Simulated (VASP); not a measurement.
# InGa3As4 (Pmm2) in VASP: single point with PBE

Aim: the single point of InGa3As4 with PBE.

Everything below comes from runs of VASP 6.6.1. Logs are shortened: lines on timing, memory, paths and dates and some standing lists are left out, and cuts for length are marked.

## Step 1: The cell of the first run

Symmetry: Pmm2, No. 25, orthorhombic system. The conventional cell has a = 4.161 Å, b = 8.356 Å, c = 5.804 Å, α = 90.00°, β = 90.00°, γ = 90.00°. Within 3.5 Å of In (site symmetry mm2) lie 4 As at 2.65 to 2.66 Å. Within 3.3 Å of Ga (site symmetry m) lie 4 As at 2.50 to 2.53 Å. Within 3.3 Å of Ga (site symmetry mm2) lie 4 As at 2.48 to 2.51 Å. As (site symmetry m) has 3 Ga at 2.48 to 2.51 Å and 1 In at 2.66 Å within 3.3 Å. Within 3.3 Å of As (site symmetry mm2) lie 4 Ga at 2.51 to 2.53 Å. As (site symmetry mm2) has 2 Ga at 2.50 Å and 2 In at 2.65 Å within 3.3 Å.

The cell was generated, and may not be a known phase.

## Step 2: Single point, PBE

Input file INCAR:

```
PREC = Accurate ; ENCUT = 500
EDIFF = 1E-6 ; ISMEAR = 0
SIGMA = 0.2 ; LREAL = False
LASPH = True ; NELM = 120
ALGO = Normal ; ISIF = 2
LWAVE = False ; LCHARG = False
GGA = PE ; NBANDS = 46
GGA_COMPAT = False
```

Input file KPOINTS:

```
Automatic mesh
0
Gamma
  4 2 3
```

Input file POSCAR:

```
InGa3As4
1.0
    4.1605964158      0.0000000000      0.0000000000
    0.0000000000      8.3561629673      0.0000000000
    0.0000000000      0.0000000000      5.8036513870
In Ga As
1 3 4
Direct
    0.5000000000      0.5000000000      0.5023324455
    0.0000000000      0.2431691401      0.9998239217
    0.5000000000      0.0000000000      0.5003357781
    0.0000000000      0.7568308599      0.9998239217
    0.5000000000      0.2365074033      0.7595067596
    0.0000000000      0.0000000000      0.2581806654
    0.5000000000      0.7634925967      0.7595067596
    0.0000000000      0.5000000000      0.2204907285
```

Potentials or basis: VASP PAW PBE potentials, release 64 (In_d, Ga_d, As).

Launch:

```
$ cat potpaw_PBE.64/In_d/POTCAR potpaw_PBE.64/Ga_d/POTCAR potpaw_PBE.64/As/POTCAR > POTCAR
$ mpirun -np 1 vasp_std > vasp.out
```

OUTCAR:

```text
PREC = Accurate
   ENCUT = 500
   EDIFF = 1E-6
   ISMEAR = 0
   LREAL = False
   LASPH = True
   NELM = 120
   ISIF = 2
   GGA = PE

 ion  position               nearest neighbor table
   1  0.500  0.500  0.502-   8 2.65   8 2.65   5 2.66   7 2.66
   2  0.000  0.243  1.000-   8 2.50   5 2.51   5 2.51   6 2.53
   3  0.500  0.000  0.500-   5 2.48   7 2.48   6 2.51   6 2.51
   4  0.000  0.757  1.000-   8 2.50   7 2.51   7 2.51   6 2.53
   5  0.500  0.237  0.760-   3 2.48   2 2.51   2 2.51   1 2.66
   6  0.000  0.000  0.258-   3 2.51   3 2.51   4 2.53   2 2.53
   7  0.500  0.763  0.760-   3 2.48   4 2.51   4 2.51   1 2.66
   8  0.000  0.500  0.220-   2 2.50   4 2.50   1 2.65   1 2.65

  LATTYP: Found a simple orthorhombic cell.
 ALAT       =     4.1605964158
 B/A-ratio  =     1.3949085196
 C/A-ratio  =     2.0084050776

  Lattice vectors:

 A1 = (  -4.1605964158,   0.0000000000,   0.0000000000)
 A2 = (   0.0000000000,   0.0000000000,   5.8036513870)
 A3 = (   0.0000000000,   8.3561629673,   0.0000000000)

Analysis of symmetry for initial positions (statically):
=====================================================================
 Subroutine PRICEL returns:
 Original cell was already a primitive cell.

 Routine SETGRP: Setting up the symmetry group for a
 simple orthorhombic supercell.

 Subroutine GETGRP returns: Found  4 space group operations
 (whereof  4 operations were pure point group operations)
 out of a pool of  8 trial point group operations.

The static configuration has the point symmetry C_2v.

Analysis of symmetry for dynamics (positions and initial velocities):
=====================================================================
 Subroutine PRICEL returns:
 Original cell was already a primitive cell.

 Routine SETGRP: Setting up the symmetry group for a
 simple orthorhombic supercell.

 Subroutine GETGRP returns: Found  4 space group operations
 (whereof  4 operations were pure point group operations)
 out of a pool of  8 trial point group operations.

The dynamic configuration has the point symmetry C_2v.

 Subroutine INISYM returns: Found  4 space group operations
 (whereof  4 operations are pure point group operations),
 and found     1 'primitive' translations

----------------------------------------------------------------------------------------

                                     Primitive cell

  volume of cell :     201.7734

  direct lattice vectors                    reciprocal lattice vectors
     4.160596416  0.000000000  0.000000000     0.240350157  0.000000000  0.000000000
     0.000000000  8.356162967  0.000000000     0.000000000  0.119672151  0.000000000
     0.000000000  0.000000000  5.803651387     0.000000000  0.000000000  0.172305318

  length of vectors
     4.160596416  8.356162967  5.803651387     0.240350157  0.119672151  0.172305318

  position of ions in fractional coordinates (direct lattice)
     0.500000000  0.500000000  0.502332446
     0.000000000  0.243169140  0.999823922
     0.500000000  0.000000000  0.500335778
     0.000000000  0.756830860  0.999823922
     0.500000000  0.236507403  0.759506760
     0.000000000  0.000000000  0.258180665
     0.500000000  0.763492597  0.759506760
     0.000000000  0.500000000  0.220490729

  ion indices of the primitive-cell ions
   primitive index   ion index
                 1           1
                 2           2
                 3           3
                 4           4
                 5           5
                 6           6
                 7           7
                 8           8

----------------------------------------------------------------------------------------

 KPOINTS: Automatic mesh

Automatic generation of k-mesh.
 Grid dimensions read from file:
 generate k-points for:    4    2    3

 Generating k-lattice:

  Cartesian coordinates                     Fractional coordinates (reciprocal lattice)
     0.060087539  0.000000000  0.000000000     0.250000000  0.000000000  0.000000000
     0.000000000  0.059836076  0.000000000     0.000000000  0.500000000  0.000000000
     0.000000000  0.000000000  0.057435106     0.000000000  0.000000000  0.333333333

  Length of vectors
     0.060087539  0.059836076  0.057435106

  Shift w.r.t. Gamma in fractional coordinates (k-lattice)
     0.000000000  0.000000000  0.000000000

 Subroutine IBZKPT returns following result:
 ===========================================

 Found     12 irreducible k-points:

 Following reciprocal coordinates:
            Coordinates               Weight
  0.000000  0.000000  0.000000      1.000000
  0.250000  0.000000  0.000000      2.000000
  0.500000  0.000000  0.000000      1.000000
  0.000000  0.500000  0.000000      1.000000
  0.250000  0.500000  0.000000      2.000000
  0.500000  0.500000  0.000000      1.000000
  0.000000  0.000000  0.333333      2.000000
  0.250000  0.000000  0.333333      4.000000
  0.500000  0.000000  0.333333      2.000000
  0.000000  0.500000  0.333333      2.000000
  0.250000  0.500000  0.333333      4.000000
  0.500000  0.500000  0.333333      2.000000
   k-points           NKPTS =     12   k-points in BZ     NKDIM =     12   number of bands    NBANDS=     46
   number of dos      NEDOS =    301   number of ions     NIONS =      8
   total plane-waves  NPLWV =  80640
   dimension x,y,z NGX =    30 NGY =   64 NGZ =   42
   dimension x,y,z NGXF=    60 NGYF=  128 NGZF=   84
   ions per type =               1   3   4
   NGX,Y,Z   is equivalent  to a cutoff of  11.99, 12.73, 12.03 a.u.
   NGXF,Y,Z  is equivalent  to a cutoff of  23.97, 25.47, 24.06 a.u.
 SYSTEM =  unknown system
   PREC   = accura    normal or accurate (medium, high low for compatibility)
   ISTART =      0    job   : 0-new  1-cont  2-samecut
   ICHARG =      2    charge: 1-file 2-atom 10-const
   ISPIN  =      1    spin polarized calculation?
   LNONCOLLINEAR =      F non collinear calculations
   LSORBIT =      F    spin-orbit coupling
   LASPH  =      T    aspherical Exc in radial PAW
   ENCUT  =  500.0 eV  36.75 Ry    6.06 a.u.   7.59 15.24 10.58*2*pi/ulx,y,z
   NELM   =    120;   NELMIN=  2; NELMDL= -5     # of ELM steps
   EDIFF  = 0.1E-05   stopping-criterion for ELM
   LREAL  =      F    real-space projection
   EDIFFG = 0.1E-04   stopping-criterion for IOM
   NSW    =      0    number of steps for IOM
   IBRION =     -1    ionic relax: 0-MD 1-quasi-New 2-CG
   NFREE  =      0    steps in history (QN), initial steepest desc. (CG)
   ISIF   =      2    stress and relaxation
   ISYM   =      2    0-nonsym 1-usesym 2-fastsym
   POTIM  = 0.5000    time-step for ionic-motion
   TEBEG  =    0.0;   TEEND  =   0.0 temperature during run
   PSTRESS=    0.0 pullay stress
   NELECT =      72.0000    total number of electrons
   NUPDOWN=      -1.0000    fix difference up-down
   EMIN   =  10.00;   EMAX   =-10.00  energy-range for DOS
   EFERMI =   0.00;   METHOD = LEGACY
   ISMEAR =     0;   SIGMA  =   0.20  broadening in eV -4-tet -1-fermi 0-gaus
   EFERMI_NEDOS =   21; number of points for ismear=-14 and -15
   IALGO  =     38    algorithm
   IMIX   =      4    mixing-type and parameters
     AMIX     =   0.40;   BMIX     =  1.00
     AMIX_MAG =   1.60;   BMIX_MAG =  1.00
  volume/ion in A,a.u.               =      25.22       170.20
  Fermi-wavevector in a.u.,A,eV,Ry     =   1.161175  2.194303 18.345112  1.348328
  Thomas-Fermi vector in A             =   2.297750
   LORBIT       =      0    0 simple, 1 ext, 2 COOP (PROOUT), +10 PAW based schemes
   GGA     = PE    functional components
   LHFCALC =     F    Hartree Fock is set to
   AEXX    =    0.0000 exact exchange contribution
   IVDW    =     0    specifies the selected vdW correction
   LEPSILON=     F    determine dielectric tensor
   LRPA    =     F    only Hartree local field effects (RPA)
 non-spin polarized calculation
 Gauss-broadening in eV      SIGMA  =   0.20
  energy-cutoff  :      500.00
  volume of cell :      201.77
 maximum number of plane-waves:      5142
   NGX = 15   NGY = 31   NGZ = 21

 number of electron      71.9999939 magnetization

 Free energy of the ion-electron system (eV)
  ---------------------------------------------------
  ext. energy  EPLUGINS =         0.00000000
  ---------------------------------------------------
  free energy    TOTEN  =       -32.24296241 eV

  energy without entropy =      -32.22762840  energy(sigma->0) =      -32.23529541

 E-fermi :   3.6800     XC(G=0):  -9.2019

 val. band max:        3.6216433273   @ k =   0.0000   0.0000   0.0000
 cond. band min:       4.8132968522   @ k =   0.5000   0.0000   0.3333
 fundamental gap:      1.1916535249
 Fermi energy:         3.6799687297

 k-point     1 :       0.0000    0.0000    0.0000
  band No.  band energies     occupation
      1     -11.1970      2.00000
      2     -11.1777      2.00000
      3     -11.1674      2.00000
      4     -11.1311      2.00000
      5     -11.1309      2.00000
      6     -11.1254      2.00000
[... 38 lines left out ...]
     45       8.7339      0.00000
     46       8.9594      0.00000

 k-point     2 :       0.2500    0.0000    0.0000
  band No.  band energies     occupation
      1     -11.1923      2.00000
      2     -11.1858      2.00000
      3     -11.1826      2.00000
      4     -11.1461      2.00000
      5     -11.1275      2.00000
      6     -11.1114      2.00000
[... 38 lines left out ...]
     45       7.8475      0.00000
     46       8.6470      0.00000

 k-point     3 :       0.5000    0.0000    0.0000
  band No.  band energies     occupation
      1     -11.2015      2.00000
      2     -11.1964      2.00000
      3     -11.1817      2.00000
      4     -11.1587      2.00000
      5     -11.1244      2.00000
      6     -11.0979      2.00000
[... 430 lines left out ...]
     45       8.6663      0.00000
     46       8.7212      0.00000

 k-point    12 :       0.5000    0.5000    0.3333
  band No.  band energies     occupation
      1     -11.1943      2.00000
      2     -11.1843      2.00000
      3     -11.1839      2.00000
      4     -11.1652      2.00000
      5     -11.1169      2.00000
      6     -11.1083      2.00000
[... 38 lines left out ...]
     45       9.3869      0.00000
     46       9.5589      0.00000

------------------------ aborting loop because EDIFF is reached ----------------------------------------

  FORCE on cell =-STRESS in cart. coord.  units (eV):
  Direction    XX          YY          ZZ          XY          YZ          ZX
  --------------------------------------------------------------------------------------
  -------------------------------------------------------------------------------------
  Total        0.3671685      0.2204607      0.1478596      0.0000000      0.0000000      0.0000000
  in kB        2.9154944      1.7505635      1.1740762      0.0000000      0.0000000      0.0000000
  external PRESSURE =       1.9467114 kB  Pullay stress =       0.0000000 kB

 VOLUME and BASIS-vectors are now :
 -----------------------------------------------------------------------------
  energy-cutoff  :      500.00
  volume of cell :      201.77
      direct lattice vectors                 reciprocal lattice vectors
     4.160596416  0.000000000  0.000000000     0.240350157  0.000000000  0.000000000
     0.000000000  8.356162967  0.000000000     0.000000000  0.119672151  0.000000000
     0.000000000  0.000000000  5.803651387     0.000000000  0.000000000  0.172305318

 POSITION                                       TOTAL-FORCE (eV/Angst)
 -----------------------------------------------------------------------------------
      2.08030      4.17808      2.91536         0.000000     -0.000000     -0.049527
      0.00000      2.03196      5.80263         0.000000     -0.059933      0.039977
      2.08030      0.00000      2.90377         0.000000     -0.000000      0.024723
      0.00000      6.32420      5.80263         0.000000      0.059933      0.039977
      2.08030      1.97629      4.40791         0.000000      0.077470     -0.014216
      0.00000      0.00000      1.49839         0.000000     -0.000000     -0.073802
      2.08030      6.37987      4.40791         0.000000     -0.077470     -0.014216
      0.00000      4.17808      1.27965         0.000000     -0.000000      0.047085
 -----------------------------------------------------------------------------------
    total drift:                                0.000000      0.000000      0.000228

  FREE ENERGIE OF THE ION-ELECTRON SYSTEM (eV)
  ---------------------------------------------------
  free  energy   TOTEN  =       -32.2429624134 eV

  energy  without entropy=      -32.2276283974  energy(sigma->0) =      -32.23529541
```

Wall time 3.6 min (1 thread of Intel Xeon 8481C, shared host); peak memory 0.32 GiB.

Results:

- Free energy: -32.2430 eV
- Pressure: 0.2 GPa
- Largest force: 0.079 eV/Å
- Band gap on the k mesh: 0.02 eV

Forces in eV/Å, atoms in the order of the input:
```
In   0.000  0.000 -0.050
Ga   0.000 -0.060  0.040
Ga   0.000  0.000  0.025
Ga   0.000  0.060  0.040
As   0.000  0.077 -0.014
As   0.000  0.000 -0.074
As   0.000 -0.077 -0.014
As   0.000  0.000  0.047
```

Stress tensor (GPa, compression positive):
```
0.29 0.00 0.00
0.00 0.18 0.00
0.00 0.00 0.12
```

Caveat: the smearing spreads over this small gap; semilocal functionals underestimate gaps, and a narrow one can read as zero; spin-orbit coupling is left out, which moves the levels of the heavy elements.

The gap in the log of VASP goes by the Fermi energy; the results here count the filled bands.